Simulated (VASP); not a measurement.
# KMgBr3: single point with LDA

Crystal: KMgBr3.

```xyz
5
Lattice="4.8080 0.0226 -0.0017 0.0226 4.7438 0.0181 -0.0017 0.0181 4.7445" Properties=species:S:1:pos:R:3 pbc="T T T"
K     2.4558    2.5036    2.3536
Mg    0.0397    0.0398    4.6547
Br    2.3904    4.7164    4.7269
Br    4.7311    2.4291    4.7189
Br    4.8094    4.7607    2.3099
```

- Program: VASP 6.6.1
- Task: single point
- Functional: LDA
- Potentials or basis: VASP PAW LDA potentials, release 64 (K_sv, Mg, Br)
- Cutoff: 520 eV
- k mesh: 4 × 4 × 4, shifted
- Occupations: fermi-dirac, width 0.1 eV
- Spin: collinear spin, ferrimagnetic start
- Starting moments: [2.0, -0.5, 2.0, 1.0, 4.0] μB

```
Pressure                                              : 14.2 GPa
Largest force                                         : 0.812 eV/Å
Band gap on the k mesh                                : 3.91 eV, indirect (least direct gap 4.40 eV)
Net moment                                            : 0.00 μB per cell
Valence electrons inside the program's atomic spheres : K 7.55; Mg 0.48; Br 5.02
```

Forces on the atoms (eV/Å):
```
K   -0.103 -0.199 -0.010
Mg  -0.648  0.082  0.017
Br   0.789  0.191 -0.042
Br   0.019 -0.186 -0.033
Br  -0.056  0.111  0.068
```

Stress tensor (GPa, compression positive):
```
13.56 -0.36  0.07
-0.36 14.51 -0.18
 0.07 -0.18 14.68
```

Levels at points of the mesh, in eV from the valence-band top:
Spin up:
```
           k point  band 13  band 14  band 15  band 16  band 17  band 18  band 19  band 20
(0.00, 0.12, 0.12)    -1.24    -1.11    -0.68    -0.50     3.91     5.54     5.63     5.71
```
Spin down:
| k point | band 12 | band 13 | band 14 | band 15 | band 16 | band 17 | band 18 | band 19 | band 20 | band 21 |
| --- | --- | --- | --- | --- | --- | --- | --- | --- | --- | --- |
| (0.00, 0.12, 0.12) | -1.44 | -1.24 | -1.11 | -0.68 | -0.50 | 3.91 | 5.54 | 5.63 | 5.71 | 5.98 |

Wall time 2.3 min on 1 thread of Intel(R) Xeon(R) Platinum 8488C (Sapphire Rapids), on a shared host, peak memory 0.28 GiB.

A k mesh can miss the band edges. LDA gaps usually lie below the measured ones, often by a third to a half.
